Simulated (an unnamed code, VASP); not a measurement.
**PbS in VASP and in the unnamed code**

```
Pb S
1.0
     0.00000    2.97057    2.97057
     2.97057    0.00000    2.97057
     2.97057    2.97057    0.00000
Pb S
1 1
Cartesian
  0.0000 0.0000 0.0000
  2.9706 2.9706 2.9706
```

Alike in both runs: task single point; functional PBE-based screened hybrid with a share of 0.05 of exact exchange and HFSCREEN = 0.5; k mesh 4 × 4 × 4; no spin polarisation.

|  | VASP | unnamed code |
| --- | --- | --- |
| version | VASP 6.6.1 | unnamed code |
| potentials or method | VASP PAW PBE potentials, release 64 (Pb_d, S) | plane waves |
| plane-wave cutoff (eV) | 520 | 420 |
| occupations | gaussian, width 0.01 eV | fixed |
| valence electrons in the cell | 20 | 20 |

VASP gave:

| Item | Value |
| --- | --- |
| gap on the k mesh at the Fermi level (eV) | 0.41 |
| pressure (GPa) | 1.8 |

Problem. What did the unnamed code give for the same quantities?

Solution. gap on the k mesh at the Fermi level (eV): 0.40; pressure (GPa): 1.9.

VASP's potentials were made for PBE, not for PBE-based screened hybrid. The unnamed code's warnings: stress exchange threshold loose, stress scf threshold loose.

The k mesh is coarse, so the values compare programs but aren't converged. Neither program's run includes spin-orbit coupling.

Cost of the runs:

- unnamed code: 10 s of wall time on 4 threads of an Arm Neoverse N1, started by `dft run input.yaml --threads 4 --pin off --max-ram 3686MiB --backend cpu --events-out ev --progress --plain --runs-dir out`.

Each time is that of a single run on a shared host, so it is rough. A run may also have computed things that aren't shown. The unnamed code was a development build. These times show the scale of the cost.
